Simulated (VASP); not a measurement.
# Ni (P6_3/mmc) in VASP: notebook, part 2 of 2

VASP 6.6.1. The steps go on from the part before.

### 4 Single point, revPBE (10.65 Å³/atom)

This run uses another cell than the first one, of 10.65 Å³/atom.

The input, INCAR:

```
ALGO     = Normal         # electronic algorithm
EDIFF    = 1E-6           # SCF threshold, eV
ENCUT    = 520            # plane-wave cutoff, eV
GGA      = RE             # functional
ISIF     = 2              # what is computed and relaxed
ISMEAR   = -1             # smearing method
LASPH    = True           # aspherical terms in the spheres
LCHARG   = False          # write CHGCAR
LREAL    = False          # projectors in reciprocal space
LWAVE    = False          # write WAVECAR
NBANDS   = 28             # bands
NELM     = 80             # most SCF steps
PREC     = Accurate       # precision mode
SIGMA    = 0.1            # smearing width, eV
```

The input, KPOINTS:

```
k-points
0
Gamma
  16 16 5
```

The input, POSCAR:

```
Ni
1.0
    2.4672764641      0.0000000000      0.0000000000
   -1.2336382320      2.1367240960      0.0000000000
    0.0000000000      0.0000000000      8.0838210254
Ni
4
Direct
    0.0000000000      0.0000000000      0.0000000000
    0.0000000000      0.0000000000      0.5000000000
    0.3333333333      0.6666666667      0.2500000000
    0.6666666667      0.3333333333      0.7500000000
```

Potentials or basis: VASP PAW PBE potentials, release 64 (Ni).

Started as:

```sh
cat potpaw_PBE.64/Ni/POTCAR > POTCAR
mpirun -np 1 vasp_std > vasp.out
```

OUTCAR:

```text
EDIFF = 1E-6
   ENCUT = 520
   GGA = RE
   ISIF = 2
   ISMEAR = -1
   LASPH = True
   LREAL = False
   NELM = 80
   PREC = Accurate

 ion  position               nearest neighbor table
   1  0.000  0.000  0.000-   3 2.47   4 2.47   3 2.47   4 2.47   4 2.47   3 2.47
   2  0.000  0.000  0.500-   3 2.47   4 2.47   3 2.47   4 2.47   4 2.47   3 2.47
   3  0.333  0.667  0.250-   1 2.47   2 2.47   1 2.47   2 2.47   1 2.47   2 2.47
   4  0.667  0.333  0.750-   1 2.47   2 2.47   1 2.47   2 2.47   1 2.47   2 2.47

[... 945 lines left out ...]
  Direction    XX          YY          ZZ          XY          YZ          ZX
  --------------------------------------------------------------------------------------
  -------------------------------------------------------------------------------------
  Total        2.2781076      2.2781076      2.2554803      0.0000000      0.0000000     -0.0000000
  in kB       85.6449687     85.6449687     84.7943012      0.0000000      0.0000000     -0.0000000
  external PRESSURE =      85.3614129 kB  Pullay stress =       0.0000000 kB

 VOLUME and BASIS-vectors are now :
 -----------------------------------------------------------------------------
  energy-cutoff  :      520.00
  volume of cell :       42.62
      direct lattice vectors                 reciprocal lattice vectors
     2.467276464  0.000000000  0.000000000     0.405305208  0.234003071  0.000000000
    -1.233638232  2.136724096  0.000000000     0.000000000  0.468006142  0.000000000
     0.000000000  0.000000000  8.083821025     0.000000000  0.000000000  0.123703877

 POSITION                                       TOTAL-FORCE (eV/Angst)
 -----------------------------------------------------------------------------------
      0.00000      0.00000      0.00000         0.000000      0.000000     -0.000000
      0.00000      0.00000      4.04191        -0.000000      0.000000     -0.000000
     -0.00000      1.42448      2.02096         0.000000     -0.000000     -0.000000
      1.23364      0.71224      6.06287        -0.000000      0.000000      0.000000
 -----------------------------------------------------------------------------------
    total drift:                                0.000000     -0.000000      0.000000

  FREE ENERGIE OF THE ION-ELECTRON SYSTEM (eV)
  ---------------------------------------------------
  free  energy   TOTEN  =       -20.1290529204 eV

  energy  without entropy=      -19.7712379198  energy(sigma->0) =      -19.95014542
```

OSZICAR:

```text
N       E                     dE             d eps       ncg     rms          rms(c)
DAV:   1     0.254274982844E+03    0.25427E+03   -0.18019E+04  5160   0.207E+03
DAV:   2    -0.938320133918E+01   -0.26366E+03   -0.25285E+03  5040   0.353E+02
DAV:   3    -0.237748079524E+02   -0.14392E+02   -0.13853E+02  5356   0.112E+02
DAV:   4    -0.239973248344E+02   -0.22252E+00   -0.22226E+00  5644   0.144E+01
DAV:   5    -0.240047158541E+02   -0.73910E-02   -0.73906E-02  6060   0.207E+00    0.193E+01
DAV:   6    -0.213076073132E+02    0.26971E+01   -0.28300E+01  5448   0.819E+01    0.115E+01
DAV:   7    -0.204980579567E+02    0.80955E+00   -0.68839E+00  5612   0.441E+01    0.100E+01
DAV:   8    -0.210277206448E+02   -0.52966E+00   -0.96938E+00  5832   0.570E+01    0.129E+01
DAV:   9    -0.201310592415E+02    0.89666E+00   -0.19860E+00  6088   0.299E+01    0.108E+00
DAV:  10    -0.201313667479E+02   -0.30751E-03   -0.10222E-01  5568   0.335E+00    0.537E-01
DAV:  11    -0.201294296057E+02    0.19371E-02   -0.40424E-03  6620   0.718E-01    0.260E-01
DAV:  12    -0.201292234212E+02    0.20618E-03   -0.34648E-04  5288   0.173E-01    0.185E-01
DAV:  13    -0.201290526471E+02    0.17077E-03   -0.56049E-04  5824   0.379E-01    0.368E-02
DAV:  14    -0.201290538765E+02   -0.12294E-05   -0.62647E-05  5936   0.103E-01    0.916E-03
DAV:  15    -0.201290529204E+02    0.95613E-06   -0.45680E-06  5144   0.295E-02
   1 F= -.20129053E+02 E0= -.19950145E+02  d E =-.357815E+00
```

stdout:

```text
POSCAR found type information on POSCAR Ni
 POSCAR found :  1 types and       4 ions
 scaLAPACK will be used
 -----------------------------------------------------------------------------
|                                                                             |
|                                                                             |
|     You enforced a specific xc type in the INCAR file but a different       |
|     I HOPE YOU KNOW WHAT YOU ARE DOING!                                     |
|                                                                             |
 -----------------------------------------------------------------------------

 LDA part: xc-table for (Slater+PW92), standard interpolation
 POSCAR, INCAR and KPOINTS ok, starting setup
 FFT: planning ... GRIDC
 FFT: planning ... GRID_SOFT
 FFT: planning ... GRID
 WAVECAR not read
 entering main loop
```

Wall time 3.4 min (1 thread of AMD EPYC 7R13, shared host); peak memory 0.17 GiB.

What came out:

```yaml
Free_energy: -20.1291 eV
Pressure: 8.5 GPa
Band_gap_on_the_k_mesh: zero (bands 20 and 21 overlap by 0.59 eV)
```

Stress tensor (GPa, compression positive):
```
8.56 0.00 0.00
0.00 8.56 0.00
0.00 0.00 8.48
```

Caveat: the cell stands under pressure; the PAW data sets were made with another functional, which shifts forces and pressure a little; the run has no spin polarisation. Spin polarisation is off, so any magnetic state and its effect on volume and gap are missing.

### 5 Single point, revPBE (11.10 Å³/atom)

The input, INCAR:

```
SYSTEM = Ni
ALGO = Normal
EDIFF = 1E-7
ENCUT = 520
GGA = RE
ISIF = 2
ISMEAR = -1
LASPH = .TRUE.
LCHARG = .TRUE.
LELF = .TRUE.
LREAL = .FALSE.
LVHAR = .TRUE.
LWAVE = .FALSE.
NBANDS = 28
NELM = 80
PREC = Accurate
SIGMA = 0.1
```

The input, KPOINTS:

```
k-points
0
G
  16 16 5
  0 0 0
```

The input, POSCAR:

```
Ni
1.0
    2.5010789722      0.0000000000      0.0000000000
   -1.2505394861      2.1659979268      0.0000000000
    0.0000000000      0.0000000000      8.1945720621
Ni
4
Direct
    0.0000000000      0.0000000000      0.0000000000
    0.0000000000      0.0000000000      0.5000000000
    0.3333333333      0.6666666667      0.2500000000
    0.6666666667      0.3333333333      0.7500000000
```

Started as:

```sh
cat potpaw_PBE.64/Ni/POTCAR > POTCAR
mpirun -np 1 vasp_std > vasp.out
```

It took 4.1 min on 1 thread of AMD EPYC 7R13, shared host; peak memory 0.19 GiB.

Results (log left out):

```yaml
Free_energy: -20.1751 eV
Pressure: 0.2 GPa
Band_gap_on_the_k_mesh: zero (bands 20 and 21 overlap by 0.55 eV)
```

Levels at points of the mesh, in eV from the Fermi level:
```tsv
k point	band 18	band 19	band 20	band 21	band 22	band 23
(0.00, 0.00, 0.00)	-0.66	-0.66	-0.44	-0.44	-0.17	-0.09
(0.50, 0.00, 0.00)	0.08	0.08	0.10	0.43	1.48	2.57
```

Caveat: the PAW data sets were made with another functional, which shifts forces and pressure a little; the run has no spin polarisation.

### 6 Overview

| cell | k mesh | gap on the mesh (eV) | pressure (GPa) |
| --- | --- | --- | --- |
| a = 2.501, b = 2.501, c = 8.195 Å, angles 90.0, 90.0, 120.0°, 4 atoms | 14 × 14 × 4 | none | 0.2 |
| a = 2.397, b = 2.397, c = 7.853 Å, angles 90.0, 90.0, 120.0°, 4 atoms | 16 × 16 × 5 | none | 32.3 |
| a = 2.467, b = 2.467, c = 8.084 Å, angles 90.0, 90.0, 120.0°, 4 atoms | 16 × 16 × 5 | none | 8.5 |
| a = 2.501, b = 2.501, c = 8.195 Å, angles 90.0, 90.0, 120.0°, 4 atoms | 16 × 16 × 5 | none | 0.2 |

Alike in all rows: task single point; level revPBE; potentials or basis VASP PAW PBE potentials, release 64 (Ni); no spin polarisation; cutoff (eV) 520; smearing fermi-dirac 0.1 eV.

Caveats: the PAW data sets were made with another functional, which shifts forces and pressure a little; the run has no spin polarisation; the cell stands under pressure (at least some runs).

Absolute energies hang on the potentials; compare differences alone.
